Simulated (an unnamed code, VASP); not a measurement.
One calculation of Pb, two programs

INCAR

```
SYSTEM = Pb
  PREC = Accurate
  ENCUT = 520
  EDIFF = 1E-6
  ISMEAR = 0
  SIGMA = 0.1
  LREAL = .False.
  LASPH = .True.
  NELM = 100
  ALGO = Fast
  ISIF = 2
  LWAVE = .False.
  LCHARG = .False.
  GGA = PS
  NBANDS = 96
```

Contents of KPOINTS:

```
Automatic mesh
0
Gamma
  3 3 3
  0 0 0
```

POSCAR

```
Pb
1.0
    4.0642957108      2.3465222228      6.9312586920
   -4.0642957108      2.3465222228      6.9312586920
    0.0000000000     -4.6930444453      6.9312586920
Pb
12
Direct
    0.0101900000      0.6536100000      0.0101900000
    0.0101900000      0.0101900000      0.6536100000
    0.6536100000      0.0101900000      0.0101900000
    0.9898100000      0.3463900000      0.9898100000
    0.3463900000      0.9898100000      0.9898100000
    0.9898100000      0.9898100000      0.3463900000
    0.2211800000      0.6306000000      0.2211800000
    0.2211800000      0.2211800000      0.6306000000
    0.6306000000      0.2211800000      0.2211800000
    0.7788200000      0.3694000000      0.7788200000
    0.3694000000      0.7788200000      0.7788200000
    0.7788200000      0.7788200000      0.3694000000
```

Input for the unnamed code:

```yaml
crystal:
  lattice:
    - [4.0642957108, 2.3465222228, 6.931258692]
    - [-4.0642957108, 2.3465222228, 6.931258692]
    - [0.0, -4.6930444453, 6.931258692]
  atoms:
    - { symbol: Pb, position: [0.01019, 0.65361, 0.01019] }
    - { symbol: Pb, position: [0.01019, 0.01019, 0.65361] }
    - { symbol: Pb, position: [0.65361, 0.01019, 0.01019] }
    - { symbol: Pb, position: [0.98981, 0.34639, 0.98981] }
    - { symbol: Pb, position: [0.34639, 0.98981, 0.98981] }
    - { symbol: Pb, position: [0.98981, 0.98981, 0.34639] }
    - { symbol: Pb, position: [0.22118, 0.6306, 0.22118] }
    - { symbol: Pb, position: [0.22118, 0.22118, 0.6306] }
    - { symbol: Pb, position: [0.6306, 0.22118, 0.22118] }
    - { symbol: Pb, position: [0.77882, 0.3694, 0.77882] }
    - { symbol: Pb, position: [0.3694, 0.77882, 0.77882] }
    - { symbol: Pb, position: [0.77882, 0.77882, 0.3694] }
basis:
  ecutwfc: 420
kpoints:
  mp_grid: { grid: [3, 3, 3] }
hamiltonian:
  xc: pbesol
scf:
  occupations: { method: gaussian, width: 0.1 }
  lower_state_search: "off"
output:
  forces: true
  stress: true
  eigenvalues: true
```

Alike in both runs: task single point; functional PBEsol; k mesh 3 × 3 × 3; occupations gaussian, width 0.1 eV; no spin polarisation.

|  | VASP | unnamed code |
| --- | --- | --- |
| version | VASP 6.6.1 | unnamed code |
| potentials or method | VASP PAW PBE potentials, release 64 (Pb_d) | scalar-relativistic, plane waves, PAW |
| plane-wave cutoff (eV) | 520 | 420 |
| valence electrons in the cell | 168 | 168 |

The unnamed code gave:

* gap on the k mesh at the Fermi level (eV): none
* pressure (GPa): 14.9
* traceless stress, the component that is largest in VASP (GPa): 1.96
* rms of the force components (eV/Å): 1.068

Question: What did VASP give for the same quantities?

Answer: gap on the k mesh at the Fermi level (eV): none; pressure (GPa): 14.8; traceless stress, the component that is largest in VASP (GPa): 1.94; rms of the force components (eV/Å): 1.072.

VASP's potentials were made for PBE, not for PBEsol. Atom by atom the forces differ by 0.006 eV/Å (rms over components). A gap of «none» marks a metal or a gap that the smearing closes. The functional is the same, so the differences come from potentials, cutoffs and numerics.

Neither program's run includes spin-orbit coupling.
